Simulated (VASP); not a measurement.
# Si7AsO15 (a cell with a defect): single point with LDA

Si7AsO15 (a cell with a defect):

```xyz
23
Lattice="0.0000 5.0814 7.0944 5.0814 0.0000 7.0944 5.0814 5.0814 0.0000" Properties=species:S:1:pos:R:3 pbc="T T T"
Si    3.7480    3.8441    3.5622
Si    8.8679    8.8289   10.6579
Si    3.8106    1.2489    5.3009
Si    3.9179    6.3261    5.3828
Si    6.2684    3.8979    8.8591
Si    6.2553    8.8488    8.8793
Si    1.3600    1.2987    0.0969
As    6.0557    6.3814    6.8239
O     4.8450    3.3640    2.4745
O     4.9692    3.3306    9.6393
O     5.1607    6.3539   13.2924
O     4.3277    5.1920    4.3343
O     9.0528   10.3464   11.1834
O     6.7180    2.7994    7.7516
O     6.4613    7.9199    7.5227
O     1.1764    0.2391    1.3099
O     5.7768    5.3093    8.1516
O     2.3743    4.2512    2.8098
O     7.4348    8.5765    9.9545
O     7.5999    5.8415    6.2274
O     2.7336    5.9343    6.3763
O     3.4786    2.7138    4.6924
O     8.9798    7.8341   11.9708
```

* Program: VASP 6.6.1
* Task: single point
* Functional: LDA
* Potentials or basis: VASP PAW LDA potentials, release 64 (Si, As, O)
* Cutoff: 520 eV
* k mesh: 1 × 1 × 1, shifted
* Occupations: fermi-dirac, width 0.01 eV
* Spin: no spin polarisation

```yaml
Largest_force: 0.339 eV/Å
```

Forces in eV/Å, atoms in the order of the input:
```
Si  -0.010  0.009  0.002
Si   0.002 -0.033  0.011
Si   0.002 -0.011  0.017
Si  -0.120  0.007 -0.063
Si  -0.040  0.016  0.017
Si  -0.002  0.002  0.016
Si   0.030 -0.020 -0.004
As   0.208 -0.010  0.165
O    0.111  0.284  0.147
O    0.049  0.324  0.079
O   -0.021 -0.006  0.041
O   -0.317 -0.062  0.100
O   -0.123 -0.151  0.242
O   -0.242 -0.125  0.182
O   -0.150 -0.117  0.268
O    0.061 -0.174 -0.264
O    0.260 -0.153 -0.106
O    0.076 -0.248 -0.090
O    0.103  0.189 -0.128
O    0.008  0.279 -0.119
O   -0.054  0.277 -0.072
O    0.206 -0.104 -0.175
O   -0.038 -0.176 -0.268
```

Levels at points of the mesh, in eV from the Fermi level:
```tsv
k point	band 57	band 58	band 59	band 60	band 61	band 62	band 63	band 64	band 65	band 66
(0.25, 0.25, 0.25)	-0.80	-0.66	-0.61	-0.47	-0.31	4.37	5.43	5.74	5.96	7.64
```

Wall time 3.9 min on 1 thread of Intel(R) Xeon(R) Processor (Emerald Rapids) (shared host), peak memory 0.46 GiB.

Caveat: the cell carries a net charge on a neutralising background, which shifts energy and pressure; the cell is charged against a uniform background, so pressure and absolute levels hang on convention.
